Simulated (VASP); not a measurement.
LiBH3:

```xyz
10
Lattice="-2.4239 3.4279 2.4239 2.4239 -3.4279 2.4239 2.4239 3.4279 -2.4239" Properties=species:S:1:pos:R:3 pbc="T T T"
Li    2.4239    1.7139    0.0000
Li    0.0000    1.7139    2.4239
B     0.0000    0.0000    0.0000
B     0.0000    3.4279    0.0000
H     2.4239   -1.7139    2.1776
H     1.2119    3.2538    1.2119
H     1.2119    3.6020   -1.2119
H     0.0000    5.1418    0.2463
H     1.2119    0.1741    1.2119
H    -1.2119    3.2538    1.2119
```

- Program: VASP 6.6.1
- Task: relaxation of cell and atoms
- Functional: PBE
- Potentials or basis: VASP PAW PBE potentials, release 64 (Li_sv, B, H)
- Cutoff: 600 eV
- k mesh: 6 × 6 × 6
- Occupations: gaussian, width 0.1 eV
- Spin: no spin polarisation

At the start: pressure -16.1 GPa; volume 8.06 Å³/atom.

**Question.** How do energy, volume and symmetry change on relaxing?

**Answer.** Over 9 steps the energy falls by 151.9 meV/atom and the volume is 5.88 Å³/atom (-27.0 %); space group Imma (No. 74, to 0.1 Å) before, Pm-3m (No. 221, to 0.1 Å).

The path:
| step | energy change (eV) | largest force (eV/Å) | pressure (GPa) | volume (Å³) |
| --- | --- | --- | --- | --- |
| 1 | 0.0000 | 0.3169 | -16.14 | 80.56 |
| 2 | -0.8424 | 0.2886 | -12.46 | 71.46 |
| 3 | -1.3966 | 0.2409 | -4.39 | 61.81 |
| 4 | -1.4471 | 0.2134 | 1.38 | 57.62 |
| 5 | -1.4496 | 0.2186 | 0.24 | 58.35 |
| 6 | -1.4607 | 0.1915 | 0.23 | 58.39 |
| 7 | -1.4873 | 0.1195 | 0.16 | 58.51 |
| 8 | -1.5151 | 0.0545 | -0.03 | 58.74 |
| 9 | -1.5186 | 0.0366 | -0.16 | 58.85 |

Final structure:
```
Li B H
1.0
    -2.19403    3.08004    2.17704
     2.19403   -3.08004    2.17704
     2.19403    3.08004   -2.17704
Li B H
2 2 6
Direct
  0.25389 0.50389 0.75000
  0.74611 0.49611 0.25000
  0.00000 0.00000 0.00000
  0.50000 0.00000 0.50000
  0.24876 0.99876 0.25000
  0.74804 0.50000 0.74804
  0.25196 0.00000 0.75196
  0.75124 0.00124 0.75000
  0.25196 0.50000 0.25196
  0.74804 0.00000 0.24804
```

Caveat: the cutoff is under 1.25 times the usual one of these potentials, so pressure, stress and relaxed cells hold a basis-set (Pulay) error; the volume moved by over 15 % at a fixed basis, so the end points are rough.

Timing: the PBE cell relaxation behind this (10 atoms in its input) took 5.2 min of wall time on one MPI rank of Intel Xeon Platinum 8488C (Sapphire Rapids). The command was `mpirun -np 1 vasp_std > vasp.out`. The host was shared with other jobs.
